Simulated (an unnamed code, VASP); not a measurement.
One calculation of Mg2CdN2, two programs

The input INCAR:

```
PREC = Accurate
ENCUT = 520
EDIFF = 1E-6
ISMEAR = 0
SIGMA = 0.03
LREAL = F
LASPH = T
NELM = 100
ALGO = Normal
ISIF = 2
LWAVE = F
LCHARG = T
LELF = T
LVHAR = T
NBANDS = 21
```

KPOINTS

```
regular mesh
0
Gamma
  12 12 6
```

The input POSCAR:

```
Mg2CdN2
1.0
    3.4107672875      0.0000000000      0.0000000000
   -1.7053836437      2.9538111174      0.0000000000
    0.0000000000      0.0000000000      5.9838310064
Mg Cd N
2 1 2
Direct
    0.6666666667      0.3333333333      0.1534420000
    0.3333333333      0.6666666667      0.8465580000
    0.0000000000      0.0000000000      0.5000000000
    0.6666666667      0.3333333333      0.7722310000
    0.3333333333      0.6666666667      0.2277690000
```

Input for the unnamed code:

```yaml
crystal:
  lattice:
    - [3.4107672875, 0.0, 0.0]
    - [-1.7053836437, 2.9538111174, 0.0]
    - [0.0, 0.0, 5.9838310064]
  atoms:
    - { symbol: Mg, position: [0.6666666667, 0.3333333333, 0.153442] }
    - { symbol: Mg, position: [0.3333333333, 0.6666666667, 0.846558] }
    - { symbol: Cd, position: [0.0, 0.0, 0.5] }
    - { symbol: "N", position: [0.6666666667, 0.3333333333, 0.772231] }
    - { symbol: "N", position: [0.3333333333, 0.6666666667, 0.227769] }
basis:
  ecutwfc: 420
kpoints:
  mp_grid: { grid: [12, 12, 6] }
hamiltonian:
  xc: lda
scf:
  occupations: { method: gaussian, width: 0.03 }
output:
  forces: true
  stress: true
  eigenvalues: true
```

Change from the starting cell: strain -0.040 along x and y, +0.000 along z, atoms carried along.

Alike in both runs: task single point; functional LDA; k mesh 12 × 12 × 6; occupations gaussian, width 0.03 eV; no spin polarisation.

|  | VASP | unnamed code |
| --- | --- | --- |
| version | VASP 6.6.1 | unnamed code |
| potentials or method | VASP PAW LDA potentials, release 64 (Mg, Cd, N) | scalar-relativistic, plane waves, PAW |
| plane-wave cutoff (eV) | 520 | 420 |
| valence electrons in the cell | 26 | 50 |

|  | VASP | unnamed code | unnamed code less VASP |
| --- | --- | --- | --- |
| gap on the k mesh at the Fermi level (eV) | 0.73 | 0.72 | -0.012 |
| least direct gap on the mesh (eV) | 0.95 | 0.94 | -0.014 |
| pressure (GPa) | 1.8 | 2.1 | +0.32 |
| traceless stress, the component that is largest in VASP (GPa) | -5.58 | -5.27 | +0.314 |
| rms of the force components (eV/Å) | 0.087 | 0.108 | +0.0213 |

LDA's correlation is that of Perdew and Zunger in VASP and of Perdew and Wang (1992) in the unnamed code. Atom by atom the forces differ by 0.026 eV/Å (rms over components). VASP's potentials hold 26 valence electrons a cell and the unnamed code's 50, so a difference there can come from the potentials and not from the codes.
